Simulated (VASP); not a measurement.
A run of VASP 6.6.1 is set up as follows.

The input INCAR:

```
  PREC = Accurate
  ENCUT = 500
  EDIFF = 1E-7
  ISMEAR = -1
  SIGMA = 0.05
  LREAL = F
  LASPH = T
  NELM = 120
  ALGO = Normal
  ISIF = 3
  LWAVE = F
  LCHARG = F
  GGA = PS
  IBRION = 2
  NSW = 32
  EDIFFG = -0.005
  PSTRESS = 1200.0
  GGA_COMPAT = F
  NELMIN = 4
```

The input KPOINTS:

```
Automatic mesh
0
Gamma
  19 19 19
```

POSCAR

```
Pt
1.0
   -1.4432406790      1.4432406790      1.4432406790
    1.4432406790     -1.4432406790      1.4432406790
    1.4432406790      1.4432406790     -1.4432406790
Pt
1
Direct
    0.0000000000      0.0000000000      0.0000000000
```

Potentials or basis: VASP PAW PBE potentials, release 64 (Pt).

Command:

```console
$ cat potpaw_PBE.64/Pt/POTCAR > POTCAR
$ mpirun -np 1 vasp_std > vasp.out
```

Q: Estimate the relaxed volume.

A: 12.03 Å³/atom.

Q: What does it give for the relaxed cell?

A: a = 2.500 Å, b = 2.500 Å, c = 2.500 Å, α = 109.47°, β = 109.47°, γ = 109.47°.

Q: Estimate the space group after relaxing (to 0.1 Å).

A: Im-3m (No. 229).

Q: What does it give for the band gap on the k mesh?

A: Zero (bands 5 and 6 overlap by 3.42 eV).

Final structure:
```cif
data_structure
_symmetry_space_group_name_H-M 'P 1'
_symmetry_Int_Tables_number 1
_cell_length_a 2.5004
_cell_length_b 2.5004
_cell_length_c 2.5004
_cell_angle_alpha 109.471
_cell_angle_beta 109.471
_cell_angle_gamma 109.471
_cell_volume 12.03
loop_
_atom_site_label
_atom_site_type_symbol
_atom_site_fract_x
_atom_site_fract_y
_atom_site_fract_z
_atom_site_occupancy
Pt1 Pt 0.00000 0.00000 0.00000 1
```

Caveat: the cell is relaxed towards a set pressure, so the run minimises the enthalpy, not the energy; the PAW data sets were made with another functional, which shifts forces and pressure a little; spin-orbit coupling is left out, which moves the levels of the heavy elements.

The PBEsol cell relaxation behind this needed 24 s of wall time on one MPI rank of Intel Xeon 8481C. The host was shared, so the time is rough.
